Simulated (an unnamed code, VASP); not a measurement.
# One calculation of SnO, two programs

```
Sn O
1.0
     3.86817    0.00000    0.00000
     0.00000    3.86817    0.00000
     0.00000    0.00000    5.06728
Sn O
2 2
Cartesian
  0.0000 1.9341 1.1591
  1.9341 0.0000 3.9082
  0.0000 0.0000 0.0450
  1.9341 1.9341 -0.0450
```

Change from the starting cell: mode 9 (326.6 1/cm) frozen in, largest displacement +0.045 Å.

Alike in both runs: task single point; functional PBE; k mesh 10 × 10 × 8; occupations gaussian, width 0.05 eV; no spin polarisation.

```csv
,VASP,unnamed code
version,VASP 6.6.1,unnamed code
potentials or method,"VASP PAW PBE potentials, release 64 (Sn_d, O)","scalar-relativistic, plane waves, PAW"
plane-wave cutoff (eV),520,420
valence electrons in the cell,40,40
```

```tsv
	VASP	unnamed code	unnamed code less VASP
gap on the k mesh at the Fermi level (eV)	0.50	0.49	-0.006
least direct gap on the mesh (eV)	1.91	1.94	+0.029
pressure (GPa)	0.3	0.1	-0.18
traceless stress, the component that is largest in VASP (GPa)	-1.19	-1.13	+0.062
rms of the force components (eV/Å)	0.124	0.116	-0.0088
```

Atom by atom the forces differ by 0.031 eV/Å (rms over components).

How long it took:

- unnamed code: 22 s of wall time on 2 threads of an Intel Xeon at 2.5 GHz (Skylake/Cascade Lake), started by `dft run input.yaml --threads 2 --pin off --max-ram 5120MiB --backend cpu --events-out ev --progress --plain --runs-dir out`.

Each run was timed once on a shared host, so it is rough. A run may also have computed things that aren't shown. The unnamed code was a development build.
